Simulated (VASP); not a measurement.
# Tb2N (P4_2/nmc) in VASP: further runs, part 2 of 3

VASP 6.6.1.

### Step 3. Single point, PBE

INCAR

```
PREC = Accurate ; ENCUT = 600
EDIFF = 1E-6 ; ISMEAR = 0
SIGMA = 0.1 ; LREAL = False
LASPH = True ; NELM = 200
ALGO = Normal ; ISIF = 2
LWAVE = False ; LCHARG = False
GGA = PE ; NBANDS = 32
GGA_COMPAT = False ; LMAXMIX = 6
```

KPOINTS

```
regular mesh
0
Gamma
  6 6 2
```

POSCAR

```
Tb2N
1.0
    3.6767951061      0.0000000000      0.0000000000
    0.0000000000      3.6767951061      0.0000000000
    0.0000000000      0.0000000000     11.4145757400
Tb N
4 2
Direct
    0.0000000000      0.5000000000      0.1115860894
    0.0000000000      0.5000000000      0.6115860894
    0.5000000000      0.0000000000      0.3884139106
    0.5000000000      0.0000000000      0.8884139106
    0.0000000000      0.0000000000      0.0000000000
    0.5000000000      0.5000000000      0.5000000000
```

Potentials or basis: VASP PAW PBE potentials, release 64 (Tb_3, N), 4f in core.

Command:

```bash
cat potpaw_PBE.64/Tb_3/POTCAR potpaw_PBE.64/N/POTCAR > POTCAR
mpirun -np 1 vasp_std > vasp.out
```

OUTCAR:

```text
PREC = Accurate
   ENCUT = 600
   EDIFF = 1E-6
   ISMEAR = 0
   LREAL = False
   LASPH = True
   NELM = 200
   ISIF = 2
   GGA = PE

 ion  position               nearest neighbor table
   1  0.000  0.500  0.112-   5 2.24   5 2.24   4 3.64   4 3.64   4 3.64   4 3.64
   2  0.000  0.500  0.612-   6 2.24   6 2.24   3 3.64   3 3.64   3 3.64   3 3.64
   3  0.500  0.000  0.388-   6 2.24   6 2.24   2 3.64   2 3.64   2 3.64   2 3.64
   4  0.500  0.000  0.888-   5 2.24   5 2.24   1 3.64   1 3.64   1 3.64   1 3.64
   5  0.000  0.000  0.000-   1 2.24   4 2.24   1 2.24   4 2.24
   6  0.500  0.500  0.500-   2 2.24   3 2.24   3 2.24   2 2.24

  LATTYP: Found a simple tetragonal cell.
 ALAT       =     3.6767951061
 C/A-ratio  =     3.1044905714

  Lattice vectors:

 A1 = (   3.6767951061,   0.0000000000,   0.0000000000)
 A2 = (   0.0000000000,   3.6767951061,   0.0000000000)
 A3 = (   0.0000000000,   0.0000000000,  11.4145757400)

Analysis of symmetry for initial positions (statically):
=====================================================================
 Subroutine PRICEL returns:
 Original cell was already a primitive cell.

 Routine SETGRP: Setting up the symmetry group for a
 simple tetragonal supercell.

 Subroutine GETGRP returns: Found 16 space group operations
 (whereof  8 operations were pure point group operations)
 out of a pool of 16 trial point group operations.

The static configuration has the point symmetry D_2d.
 The point group associated with its full space group is D_4h.

Analysis of symmetry for dynamics (positions and initial velocities):
=====================================================================
 Subroutine PRICEL returns:
 Original cell was already a primitive cell.

 Routine SETGRP: Setting up the symmetry group for a
 simple tetragonal supercell.

 Subroutine GETGRP returns: Found 16 space group operations
[... 128 lines left out ...]
  volume/ion in A,a.u.               =      25.72       173.56
  Fermi-wavevector in a.u.,A,eV,Ry     =   1.093607  2.066617 16.272241  1.195976
  Thomas-Fermi vector in A             =   2.229895
   LORBIT       =      0    0 simple, 1 ext, 2 COOP (PROOUT), +10 PAW based schemes
   GGA     = PE    functional components
   LHFCALC =     F    Hartree Fock is set to
   AEXX    =    0.0000 exact exchange contribution
   IVDW    =     0    specifies the selected vdW correction
   LEPSILON=     F    determine dielectric tensor
   LRPA    =     F    only Hartree local field effects (RPA)
 non-spin polarized calculation
 Gauss-broadening in eV      SIGMA  =   0.10
  energy-cutoff  :      600.00
  volume of cell :      154.31
 maximum number of plane-waves:      5206
 NGX is ok and might be reduce to    30
   NGX = 15   NGY = 15   NGZ = 45

 number of electron      46.0000003 magnetization

 Free energy of the ion-electron system (eV)
  ---------------------------------------------------
  ext. energy  EPLUGINS =         0.00000000
  ---------------------------------------------------
  free energy    TOTEN  =       -40.27281356 eV

  energy without entropy =      -40.25352321  energy(sigma->0) =      -40.26316839

 E-fermi :   2.7738     XC(G=0):  -9.4891

 val. band max:        2.7523470534   @ k =   0.1667   0.0000   0.0000
 cond. band min:       2.9932991603   @ k =   0.3333   0.3333   0.0000
 fundamental gap:      0.2409521069
 Fermi energy:         2.7737756514

 k-point     1 :       0.0000    0.0000    0.0000
  band No.  band energies     occupation
      1     -19.8799      2.00000
      2     -19.7845      2.00000
      3     -19.4154      2.00000
      4     -19.4154      2.00000
      5     -19.4007      2.00000
      6     -19.3910      2.00000
[... 689 lines left out ...]
     31       7.1775      0.00000
     32       7.1775      0.00000

------------------------ aborting loop because EDIFF is reached ----------------------------------------

  FORCE on cell =-STRESS in cart. coord.  units (eV):
  Direction    XX          YY          ZZ          XY          YZ          ZX
  --------------------------------------------------------------------------------------
  -------------------------------------------------------------------------------------
  Total        0.6102924      0.6102924      0.5571514      0.0000000      0.0000000      0.0000000
  in kB        6.3365065      6.3365065      5.7847579      0.0000000      0.0000000      0.0000000
  external PRESSURE =       6.1525903 kB  Pullay stress =       0.0000000 kB

 VOLUME and BASIS-vectors are now :
 -----------------------------------------------------------------------------
  energy-cutoff  :      600.00
  volume of cell :      154.31
      direct lattice vectors                 reciprocal lattice vectors
     3.676795106  0.000000000  0.000000000     0.271975993  0.000000000  0.000000000
     0.000000000  3.676795106  0.000000000     0.000000000  0.271975993  0.000000000
     0.000000000  0.000000000 11.414575740     0.000000000  0.000000000  0.087607286

 POSITION                                       TOTAL-FORCE (eV/Angst)
 -----------------------------------------------------------------------------------
      0.00000      1.83840      1.27371        -0.000000      0.000000      0.109023
      0.00000      1.83840      6.98100        -0.000000      0.000000      0.109023
      1.83840      0.00000      4.43358         0.000000      0.000000     -0.109023
      1.83840      0.00000     10.14087         0.000000      0.000000     -0.109023
      0.00000      0.00000      0.00000        -0.000000     -0.000000      0.000000
      1.83840      1.83840      5.70729        -0.000000      0.000000      0.000000
 -----------------------------------------------------------------------------------
    total drift:                                0.000000     -0.000000      0.000000

  FREE ENERGIE OF THE ION-ELECTRON SYSTEM (eV)
  ---------------------------------------------------
  free  energy   TOTEN  =       -40.2728135602 eV

  energy  without entropy=      -40.2535232137  energy(sigma->0) =      -40.26316839
```

OSZICAR:

```text
N       E                     dE             d eps       ncg     rms          rms(c)
DAV:   1     0.256694380048E+03    0.25669E+03   -0.22507E+04  1280   0.144E+03
DAV:   2    -0.109363941275E+02   -0.26763E+03   -0.25531E+03  1352   0.387E+02
DAV:   3    -0.484327903591E+02   -0.37496E+02   -0.36015E+02  1792   0.804E+01
DAV:   4    -0.497305890873E+02   -0.12978E+01   -0.12860E+01  1584   0.147E+01
DAV:   5    -0.497679274190E+02   -0.37338E-01   -0.37297E-01  1616   0.279E+00    0.506E+01
DAV:   6    -0.406482061458E+02    0.91197E+01   -0.65839E+01  1600   0.342E+01    0.354E+01
DAV:   7    -0.404115592582E+02    0.23665E+00   -0.79394E+00  1600   0.133E+01    0.177E+01
DAV:   8    -0.402742585607E+02    0.13730E+00   -0.65535E-01  1584   0.459E+00    0.281E+00
DAV:   9    -0.402744668136E+02   -0.20825E-03   -0.20383E-01  1544   0.177E+00    0.716E-01
DAV:  10    -0.402731578205E+02    0.13090E-02   -0.29514E-02  1672   0.821E-01    0.344E-01
DAV:  11    -0.402728841559E+02    0.27366E-03   -0.25863E-03  1536   0.266E-01    0.845E-02
DAV:  12    -0.402728106539E+02    0.73502E-04   -0.74889E-04  1744   0.103E-01    0.283E-02
DAV:  13    -0.402728181403E+02   -0.74864E-05   -0.60829E-05  1592   0.400E-02    0.302E-02
DAV:  14    -0.402728164414E+02    0.16989E-05   -0.31605E-06  1296   0.113E-02    0.161E-02
DAV:  15    -0.402728136571E+02    0.27843E-05   -0.23502E-05  1416   0.187E-02    0.440E-03
DAV:  16    -0.402728135602E+02    0.96947E-07   -0.14655E-06   984   0.773E-03
   1 F= -.40272814E+02 E0= -.40263168E+02  d E =-.192903E-01
```

Wall time 1.9 min (1 thread of Intel Xeon 6975P-C (Granite Rapids), shared host); peak memory 0.33 GiB.

Results:

- Free energy: -40.2728 eV
- Pressure: 0.6 GPa
- Largest force: 0.109 eV/Å
- Band gap on the k mesh: zero (bands 23 and 24 overlap by 1.62 eV)

Forces on the atoms (eV/Å):
```
Tb   0.000  0.000  0.109
Tb   0.000  0.000  0.109
Tb   0.000  0.000 -0.109
Tb   0.000  0.000 -0.109
N    0.000  0.000  0.000
N    0.000  0.000  0.000
```

Caveat: spin-orbit coupling is left out, which moves the levels of the heavy elements; the 4f electrons are frozen in the core, so they carry no moment and show no levels; the run has no spin polarisation. Spin polarisation is off, so any magnetic state and its effect on volume and gap are missing.

### Step 4. Single point, PBE

This run uses another cell than the first one, of 21.10 Å³/atom.

INCAR

```
  ALGO = Normal
  EDIFF = 1E-6
  ENCUT = 600
  GGA = PE
  GGA_COMPAT = False
  ISIF = 2
  ISMEAR = 0
  LASPH = True
  LCHARG = False
  LMAXMIX = 6
  LREAL = False
  LWAVE = False
  NBANDS = 32
  NELM = 200
  PREC = Accurate
  SIGMA = 0.1
```

KPOINTS

```
k-points
0
Gamma
  6 6 2
```

POSCAR

```
Tb2N
1.0
    3.5279196400      0.0000000000      0.0000000000
    0.0000000000      3.5279196400      0.0000000000
    0.0000000000      0.0000000000     10.1737573900
Tb N
4 2
Direct
    0.0000000000      0.5000000000      0.1250000000
    0.0000000000      0.5000000000      0.6250000000
    0.5000000000      0.0000000000      0.3750000000
    0.5000000000      0.0000000000      0.8750000000
    0.0000000000      0.0000000000      0.0000000000
    0.5000000000      0.5000000000      0.5000000000
```

Potentials or basis: VASP PAW PBE potentials, release 64 (Tb_3, N), 4f in core.

Command:

```bash
cat potpaw_PBE.64/Tb_3/POTCAR potpaw_PBE.64/N/POTCAR > POTCAR
mpirun -np 1 vasp_std > vasp.out
```

OUTCAR:

```text
EDIFF = 1E-6
   ENCUT = 600
   GGA = PE
   ISIF = 2
   ISMEAR = 0
   LASPH = True
   LREAL = False
   NELM = 200
   PREC = Accurate

 ion  position               nearest neighbor table
   1  0.000  0.500  0.125-   5 2.17   5 2.17   3 3.56   3 3.56   4 3.56   4 3.56   3 3.56   4 3.56
                             3 3.56   4 3.56
   2  0.000  0.500  0.625-   6 2.17   6 2.17   3 3.56   3 3.56   4 3.56   3 3.56   4 3.56   4 3.56
                             3 3.56   4 3.56
   3  0.500  0.000  0.375-   6 2.17   6 2.17   1 3.56   1 3.56   2 3.56   2 3.56   1 3.56   2 3.56
                             1 3.56   2 3.56
   4  0.500  0.000  0.875-   5 2.17   5 2.17   1 3.56   1 3.56   2 3.56   1 3.56   2 3.56   2 3.56
                             1 3.56   2 3.56
   5  0.000  0.000  0.000-   1 2.17   4 2.17   1 2.17   4 2.17
   6  0.500  0.500  0.500-   2 2.17   3 2.17   3 2.17   2 2.17

  LATTYP: Found a simple tetragonal cell.
 ALAT       =     3.5279196400
 C/A-ratio  =     2.8837837673

  Lattice vectors:

 A1 = (   3.5279196400,   0.0000000000,   0.0000000000)
 A2 = (   0.0000000000,   3.5279196400,   0.0000000000)
 A3 = (   0.0000000000,   0.0000000000,  10.1737573900)

Analysis of symmetry for initial positions (statically):
=====================================================================
 Subroutine PRICEL returns:
 Original cell was already a primitive cell.

 Routine SETGRP: Setting up the symmetry group for a
 simple tetragonal supercell.

 Subroutine GETGRP returns: Found 16 space group operations
 (whereof  8 operations were pure point group operations)
 out of a pool of 16 trial point group operations.

The static configuration has the point symmetry D_2d.
 The point group associated with its full space group is D_4h.

Analysis of symmetry for dynamics (positions and initial velocities):
=====================================================================
[... 133 lines left out ...]
     AMIX     =   0.40;   BMIX     =  1.00
     AMIX_MAG =   1.60;   BMIX_MAG =  1.00
  volume/ion in A,a.u.               =      21.10       142.42
  Fermi-wavevector in a.u.,A,eV,Ry     =   1.168121  2.207429 18.565243  1.364507
  Thomas-Fermi vector in A             =   2.304612
   LORBIT       =      0    0 simple, 1 ext, 2 COOP (PROOUT), +10 PAW based schemes
   GGA     = PE    functional components
   LHFCALC =     F    Hartree Fock is set to
   AEXX    =    0.0000 exact exchange contribution
   IVDW    =     0    specifies the selected vdW correction
   LEPSILON=     F    determine dielectric tensor
   LRPA    =     F    only Hartree local field effects (RPA)
 non-spin polarized calculation
 Gauss-broadening in eV      SIGMA  =   0.10
  energy-cutoff  :      600.00
  volume of cell :      126.62
 maximum number of plane-waves:      4256
   NGX = 15   NGY = 15   NGZ = 41

 number of electron      46.0000000 magnetization

 Free energy of the ion-electron system (eV)
  ---------------------------------------------------
  ext. energy  EPLUGINS =         0.00000000
  ---------------------------------------------------
  free energy    TOTEN  =       -39.09971674 eV

  energy without entropy =      -39.07590088  energy(sigma->0) =      -39.08780881

 E-fermi :   3.8572     XC(G=0): -10.3980

 val. band max:        3.8467139870   @ k =   0.5000   0.1667   0.5000
 cond. band min:       3.8695257975   @ k =   0.1667   0.1667   0.0000
 fundamental gap:      0.0228118105
 Fermi energy:         3.8571902728

 k-point     1 :       0.0000    0.0000    0.0000
  band No.  band energies     occupation
      1     -18.6955      2.00000
      2     -18.3887      2.00000
      3     -18.0484      2.00000
      4     -17.9177      2.00000
      5     -17.9177      2.00000
      6     -17.7875      2.00000
[... 689 lines left out ...]
     31       9.4001      0.00000
     32       9.4001      0.00000

------------------------ aborting loop because EDIFF is reached ----------------------------------------

  FORCE on cell =-STRESS in cart. coord.  units (eV):
  Direction    XX          YY          ZZ          XY          YZ          ZX
  --------------------------------------------------------------------------------------
  -------------------------------------------------------------------------------------
  Total       10.3780543     10.3780543     12.6834949      0.0000000     -0.0000000      0.0000000
  in kB      131.3130153    131.3130153    160.4836436      0.0000000     -0.0000000      0.0000000
  external PRESSURE =     141.0365581 kB  Pullay stress =       0.0000000 kB

 VOLUME and BASIS-vectors are now :
 -----------------------------------------------------------------------------
  energy-cutoff  :      600.00
  volume of cell :      126.62
      direct lattice vectors                 reciprocal lattice vectors
     3.527919640  0.000000000  0.000000000     0.283453168  0.000000000  0.000000000
     0.000000000  3.527919640  0.000000000     0.000000000  0.283453168  0.000000000
     0.000000000  0.000000000 10.173757390     0.000000000  0.000000000  0.098292102

 POSITION                                       TOTAL-FORCE (eV/Angst)
 -----------------------------------------------------------------------------------
      0.00000      1.76396      1.27172        -0.000000     -0.000000     -0.194842
      0.00000      1.76396      6.35860         0.000000     -0.000000     -0.194842
      1.76396      0.00000      3.81516         0.000000     -0.000000      0.194842
      1.76396      0.00000      8.90204        -0.000000     -0.000000      0.194842
      0.00000      0.00000      0.00000         0.000000     -0.000000      0.000000
      1.76396      1.76396      5.08688         0.000000      0.000000      0.000000
 -----------------------------------------------------------------------------------
    total drift:                                0.000000     -0.000000      0.000000

  FREE ENERGIE OF THE ION-ELECTRON SYSTEM (eV)
  ---------------------------------------------------
  free  energy   TOTEN  =       -39.0997167429 eV

  energy  without entropy=      -39.0759008759  energy(sigma->0) =      -39.08780881
```

OSZICAR:

```text
N       E                     dE             d eps       ncg     rms          rms(c)
DAV:   1     0.270955337467E+03    0.27096E+03   -0.22734E+04  1280   0.148E+03
DAV:   2    -0.589239085742E+01   -0.27685E+03   -0.26458E+03  1296   0.409E+02
DAV:   3    -0.460704765912E+02   -0.40178E+02   -0.38189E+02  1808   0.862E+01
DAV:   4    -0.476061639541E+02   -0.15357E+01   -0.15243E+01  1584   0.158E+01
DAV:   5    -0.476453233493E+02   -0.39159E-01   -0.39118E-01  1616   0.285E+00    0.606E+01
DAV:   6    -0.394236886234E+02    0.82216E+01   -0.57604E+01  1640   0.344E+01    0.408E+01
DAV:   7    -0.393807854752E+02    0.42903E-01   -0.88524E+00  1576   0.151E+01    0.179E+01
DAV:   8    -0.390894725587E+02    0.29131E+00   -0.12013E+00  1640   0.590E+00    0.288E+00
DAV:   9    -0.391017806710E+02   -0.12308E-01   -0.21725E-01  1576   0.205E+00    0.833E-01
DAV:  10    -0.391019962150E+02   -0.21554E-03   -0.44743E-02  1656   0.982E-01    0.366E-01
DAV:  11    -0.390996382346E+02    0.23580E-02   -0.11259E-02  1584   0.512E-01    0.711E-02
DAV:  12    -0.390997633169E+02   -0.12508E-03   -0.16739E-03  1640   0.174E-01    0.684E-02
DAV:  13    -0.390997313441E+02    0.31973E-04   -0.72120E-05  1624   0.458E-02    0.441E-02
DAV:  14    -0.390997164946E+02    0.14849E-04   -0.80783E-05  1464   0.351E-02    0.897E-03
DAV:  15    -0.390997167429E+02   -0.24823E-06   -0.39844E-06  1488   0.124E-02
   1 F= -.39099717E+02 E0= -.39087809E+02  d E =-.238159E-01
```

Run time: 82 s. Hardware: 1 thread of Intel Xeon 6975P-C (Granite Rapids), shared host; peak memory 0.29 GiB.

What came out:

```
Free energy            : -39.0997 eV
Pressure               : 14.1 GPa
Largest force          : 0.195 eV/Å
Band gap on the k mesh : zero (bands 23 and 24 overlap by 1.52 eV)
```

Forces in eV/Å, atoms in the order of the input:
```
Tb   0.000  0.000 -0.195
Tb   0.000  0.000 -0.195
Tb   0.000  0.000  0.195
Tb   0.000  0.000  0.195
N    0.000  0.000  0.000
N    0.000  0.000  0.000
```

Levels at points of the mesh, in eV from the Fermi level:
```tsv
k point	band 20	band 21	band 22	band 23	band 24	band 25	band 26	band 27
(0.00, 0.00, 0.00)	-2.76	-2.76	-1.60	-1.10	-0.77	1.17	1.68	1.99
(0.50, 0.00, 0.00)	-3.00	-0.79	-0.79	-0.14	-0.14	1.36	1.36	2.60
(0.50, 0.50, 0.00)	-1.59	-0.39	-0.39	0.63	0.63	0.71	0.71	1.64
(0.00, 0.00, 0.50)	-2.77	-2.47	-2.47	-0.76	-0.76	1.19	1.19	3.07
(0.50, 0.00, 0.50)	-3.00	-0.82	-0.82	0.03	0.03	1.15	1.15	2.40
(0.50, 0.50, 0.50)	-1.61	-0.36	-0.36	0.75	0.75	1.19	1.19	1.19
```

Caveat: the cell stands under pressure; spin-orbit coupling is left out, which moves the levels of the heavy elements; the 4f electrons are frozen in the core, so they carry no moment and show no levels; the run has no spin polarisation. With open d or f shells a metallic result of PBE can be an artefact of self-interaction; +U or a hybrid may open a gap.

[end of part 2 of 3]

The gap in the log of VASP goes by the Fermi energy; the results here count the filled bands.